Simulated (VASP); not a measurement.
# Zn2CdSe3 (P3m1) in VASP: a series of runs, part 2 of 2

VASP 6.6.1. Earlier steps stand in the parts before.

## (3) Relaxation of cell and atoms, PBE

File INCAR:

```
SYSTEM = Zn2CdSe3
  PREC = Accurate
  ENCUT = 600
  EDIFF = 1E-6
  ISMEAR = 0
  SIGMA = 0.02
  LREAL = .FALSE.
  LASPH = .TRUE.
  NELM = 100
  ALGO = Normal
  ISIF = 3
  LWAVE = .FALSE.
  LCHARG = .FALSE.
  GGA = PE
  IBRION = 2
  NSW = 100
  EDIFFG = -0.01
```

File KPOINTS:

```
regular mesh
0
G
  6 6 2
  0 0 0
```

File POSCAR:

```
Zn2CdSe3
1.0
    4.1464158000      0.0000000000      0.0000000000
   -2.0732079000      3.5909014000      0.0000000000
    0.0000000000      0.0000000000     20.5947684000
Zn Cd Se
4 2 6
Direct
    0.0000000000      0.0000000000      0.1553660000
    0.0000000000      0.0000000000      0.8372100000
    0.6666667000      0.3333333000      0.6779610000
    0.6666667000      0.3333333000      0.9964910000
    0.0000000000      0.0000000000      0.5098770000
    0.6666667000      0.3333333000      0.3279780000
    0.0000000000      0.0000000000      0.2757460000
    0.0000000000      0.0000000000      0.6395810000
    0.0000000000      0.0000000000      0.9580770000
    0.6666667000      0.3333333000      0.1173550000
    0.6666667000      0.3333333000      0.4572280000
    0.6666667000      0.3333333000      0.7988520000
```

Potentials or basis: VASP PAW PBE potentials, release 64 (Zn, Cd, Se).

Run with:

```bash
$ cat potpaw_PBE.64/Zn/POTCAR potpaw_PBE.64/Cd/POTCAR potpaw_PBE.64/Se/POTCAR > POTCAR
$ mpirun -np 1 vasp_std > vasp.out
```

OUTCAR:

```text
SYSTEM = Zn2CdSe3
   PREC = Accurate
   ENCUT = 600
   EDIFF = 1E-6
   ISMEAR = 0
   LREAL = .FALSE.
   LASPH = .TRUE.
   NELM = 100
   ISIF = 3
   GGA = PE
   IBRION = 2
   NSW = 100
   EDIFFG = -0.01

 ion  position               nearest neighbor table
   1  0.000  0.000  0.155-   7 2.48  10 2.52  10 2.52  10 2.52
   2  0.000  0.000  0.837-   9 2.49  12 2.52  12 2.52  12 2.52
   3  0.667  0.333  0.678-  12 2.49   8 2.52   8 2.52   8 2.52
   4  0.667  0.333  0.996-  10 2.49   9 2.52   9 2.52   9 2.52
   5  0.000  0.000  0.510-  11 2.63  11 2.63  11 2.63   8 2.67
   6  0.667  0.333  0.328-   7 2.62   7 2.62   7 2.62  11 2.66
   7  0.000  0.000  0.276-   1 2.48   6 2.62   6 2.62   6 2.62
   8  0.000  0.000  0.640-   3 2.52   3 2.52   3 2.52   5 2.67
   9  0.000  0.000  0.958-   2 2.49   4 2.52   4 2.52   4 2.52
  10  0.667  0.333  0.117-   4 2.49   1 2.52   1 2.52   1 2.52
  11  0.667  0.333  0.457-   5 2.63   5 2.63   5 2.63   6 2.66
  12  0.667  0.333  0.799-   3 2.49   2 2.52   2 2.52   2 2.52

  LATTYP: Found a hexagonal cell.
 ALAT       =     4.1464158000
 C/A-ratio  =     4.9668845078

  Lattice vectors:

 A1 = (   4.1464158000,   0.0000000000,   0.0000000000)
 A2 = (  -2.0732079000,   3.5909014000,   0.0000000000)
 A3 = (   0.0000000000,   0.0000000000,  20.5947684000)

Analysis of symmetry for initial positions (statically):
=====================================================================
 Subroutine PRICEL returns:
 Original cell was already a primitive cell.

 Routine SETGRP: Setting up the symmetry group for a
 hexagonal supercell.

 Subroutine GETGRP returns: Found  6 space group operations
 (whereof  6 operations were pure point group operations)
 out of a pool of 24 trial point group operations.

[... 210 lines left out ...]

  FREE ENERGIE OF THE ION-ELECTRON SYSTEM (eV)
  ---------------------------------------------------
  free  energy   TOTEN  =       -34.8119538879 eV

  energy  without entropy=      -34.8119538879  energy(sigma->0) =      -34.81195389

--------------------------------------- Ionic step        2  -------------------------------------------

 number of electron     108.0000014 magnetization

 Free energy of the ion-electron system (eV)
  ---------------------------------------------------
  ext. energy  EPLUGINS =         0.00000000
  ---------------------------------------------------
  free energy    TOTEN  =       -34.81271472 eV

  energy without entropy =      -34.81271472  energy(sigma->0) =      -34.81271472

 E-fermi :   1.3299     XC(G=0):  -8.9573

 val. band max:        1.2031373149   @ k =   0.0000   0.0000   0.0000
 cond. band min:       1.8545131835   @ k =   0.0000   0.0000   0.0000
 fundamental gap:      0.6513758686
 Fermi energy:         1.3298642275

 k-point     1 :       0.0000    0.0000    0.0000
  band No.  band energies     occupation
      1     -11.8428      2.00000
      2     -11.6875      2.00000
      3     -11.5183      2.00000
      4     -11.2992      2.00000
      5     -11.2906      2.00000
      6     -11.1092      2.00000
[... 927 lines left out ...]
     63       6.8127      0.00000
     64       6.9232      0.00000

------------------------ aborting loop because EDIFF is reached ----------------------------------------

  FORCE on cell =-STRESS in cart. coord.  units (eV):
  Direction    XX          YY          ZZ          XY          YZ          ZX
  --------------------------------------------------------------------------------------
  -------------------------------------------------------------------------------------
  Total       -0.0677110     -0.0677110     -0.0979480      0.0000000      0.0000000      0.0000000
  in kB       -0.3521201     -0.3521201     -0.5093627      0.0000000      0.0000000      0.0000000
  external PRESSURE =      -0.4045343 kB  Pullay stress =       0.0000000 kB

 VOLUME and BASIS-vectors are now :
 -----------------------------------------------------------------------------
  energy-cutoff  :      600.00
  volume of cell :      308.09
      direct lattice vectors                 reciprocal lattice vectors
     4.153704012  0.000000000  0.000000000     0.240748979  0.138996489 -0.000000000
    -2.076852006  3.597213176 -0.000000000    -0.000000000  0.277992977 -0.000000000
     0.000000000  0.000000000 20.619462188    -0.000000000  0.000000000  0.048497870

 POSITION                                       TOTAL-FORCE (eV/Angst)
 -----------------------------------------------------------------------------------
      0.00000      0.00000      3.20356        -0.000000      0.000000     -0.003511
      0.00000      0.00000     17.26299         0.000000     -0.000000      0.002223
      2.07685      1.19907     13.97939         0.000000      0.000000      0.004732
      2.07685      1.19907     20.54726         0.000000     -0.000000      0.002298
      0.00000      0.00000     10.51391        -0.000000      0.000000     -0.005298
      2.07685      1.19907      6.76362         0.000000      0.000000     -0.006114
     -0.00000      0.00000      5.68489        -0.000000      0.000000      0.001393
      0.00000      0.00000     13.18815         0.000000      0.000000      0.006828
      0.00000      0.00000     19.75488        -0.000000      0.000000     -0.002187
      2.07685      1.19907      2.41957        -0.000000     -0.000000     -0.004167
      2.07685      1.19907      9.42694        -0.000000      0.000000      0.005781
      2.07685      1.19907     16.47172         0.000000     -0.000000     -0.001979
 -----------------------------------------------------------------------------------
    total drift:                               -0.000376      0.000217      0.001455

  FREE ENERGIE OF THE ION-ELECTRON SYSTEM (eV)
  ---------------------------------------------------
  free  energy   TOTEN  =       -34.8127147194 eV

  energy  without entropy=      -34.8127147194  energy(sigma->0) =      -34.81271472

 reached required accuracy - stopping structural energy minimisation
```

OSZICAR:

```text
N       E                     dE             d eps       ncg     rms          rms(c)
DAV:   1     0.980955812732E+03    0.98096E+03   -0.52116E+04  1792   0.197E+03
DAV:   2     0.975128395226E+02   -0.88344E+03   -0.85435E+03  1792   0.473E+02
DAV:   3    -0.304798168596E+02   -0.12799E+03   -0.12510E+03  2024   0.164E+02
DAV:   4    -0.367143071070E+02   -0.62345E+01   -0.62024E+01  2048   0.339E+01
[... 17 lines left out ...]
DAV:   4    -0.348128288462E+02    0.65598E-03   -0.53640E-04  1936   0.112E-01    0.101E-01
DAV:   5    -0.348127127985E+02    0.11605E-03   -0.68955E-05  2248   0.124E-01    0.216E-02
DAV:   6    -0.348127124060E+02    0.39251E-06   -0.46520E-05  2136   0.598E-02    0.702E-03
DAV:   7    -0.348127137364E+02   -0.13304E-05   -0.69553E-06  1768   0.234E-02    0.479E-03
DAV:   8    -0.348127147194E+02   -0.98307E-06   -0.56570E-07  1176   0.869E-03
   2 F= -.34812715E+02 E0= -.34812715E+02  d E =-.760832E-03
```

CONTCAR:

```text
Zn2CdSe3
   1.00000000000000
     4.1537040116580242    0.0000000000000000    0.0000000000000000
    -2.0768520058290121    3.5972131763519735   -0.0000000000000000
     0.0000000000000000    0.0000000000000000   20.6194621878045368
  Zn              Cd              Se
     4     2     6
Direct
     0.0000000000000000    0.0000000000000000    0.1553658367309431
     0.0000000000000000    0.0000000000000000    0.8372181468348491
     0.6666667000000004    0.3333332999999996    0.6779704771351666
     0.6666667000000004    0.3333332999999996    0.9964983498570126
     0.0000000000000000    0.0000000000000000    0.5099023128947893
     0.6666667000000004    0.3333332999999996    0.3280212421764053
     0.0000000000000000    0.0000000000000000    0.2757048670917838
     0.0000000000000000    0.0000000000000000    0.6395974137817468
     0.0000000000000000    0.0000000000000000    0.9580696584862416
     0.6666667000000004    0.3333332999999996    0.1173441728826692
     0.6666667000000004    0.3333332999999996    0.4571863934719547
     0.6666667000000004    0.3333332999999996    0.7988431286564460

  0.00000000E+00  0.00000000E+00  0.00000000E+00
  0.00000000E+00  0.00000000E+00  0.00000000E+00
  0.00000000E+00  0.00000000E+00  0.00000000E+00
  0.00000000E+00  0.00000000E+00  0.00000000E+00
  0.00000000E+00  0.00000000E+00  0.00000000E+00
  0.00000000E+00  0.00000000E+00  0.00000000E+00
  0.00000000E+00  0.00000000E+00  0.00000000E+00
  0.00000000E+00  0.00000000E+00  0.00000000E+00
  0.00000000E+00  0.00000000E+00  0.00000000E+00
  0.00000000E+00  0.00000000E+00  0.00000000E+00
  0.00000000E+00  0.00000000E+00  0.00000000E+00
  0.00000000E+00  0.00000000E+00  0.00000000E+00
```

It took 15 min on 1 thread of Oxide Virtual Turin-like, shared host; peak memory 0.65 GiB.

What came out:

| Property | Result |
| --- | --- |
| Free energy | -34.8127 eV |
| Relaxed volume | 25.67 Å³/atom |
| Relaxed cell | a = 4.154 Å, b = 4.154 Å, c = 20.619 Å, α = 90.00°, β = 90.00°, γ = 120.00° |
| Space group after relaxing (to 0.1 Å) | P3m1 (No. 156) |
| Energy gained by relaxing | 0.1 meV/atom |
| Ionic steps | 2 |
| Pressure after relaxing | 0.0 GPa |
| Largest force after relaxing | 0.007 eV/Å |
| Band gap on the k mesh | 0.65 eV |

Forces on the atoms (eV/Å):
```
Zn   0.000  0.000 -0.004
Zn   0.000  0.000  0.002
Zn   0.000  0.000  0.005
Zn   0.000  0.000  0.002
Cd   0.000  0.000 -0.005
Cd   0.000  0.000 -0.006
Se   0.000  0.000  0.001
Se   0.000  0.000  0.007
Se   0.000  0.000 -0.002
Se   0.000  0.000 -0.004
Se   0.000  0.000  0.006
Se   0.000  0.000 -0.002
```

The path:
```csv
step,energy change (eV),largest force (eV/Å),pressure (GPa),volume (Å³)
1,0.0000,0.0185,0.20,306.64
2,-0.0008,0.0068,-0.04,308.09
```

Final structure:
```
CELL_PARAMETERS angstrom
4.15370 0.00000 0.00000
-2.07685 3.59721 0.00000
0.00000 0.00000 20.61946
ATOMIC_POSITIONS crystal
Zn 0.00000 0.00000 0.15537
Zn 0.00000 0.00000 0.83722
Zn 0.66667 0.33333 0.67797
Zn 0.66667 0.33333 0.99650
Cd 0.00000 0.00000 0.50990
Cd 0.66667 0.33333 0.32802
Se 0.00000 0.00000 0.27570
Se 0.00000 0.00000 0.63960
Se 0.00000 0.00000 0.95807
Se 0.66667 0.33333 0.11734
Se 0.66667 0.33333 0.45719
Se 0.66667 0.33333 0.79884
```

Caveat: semilocal functionals underestimate gaps, and a narrow one can read as zero.
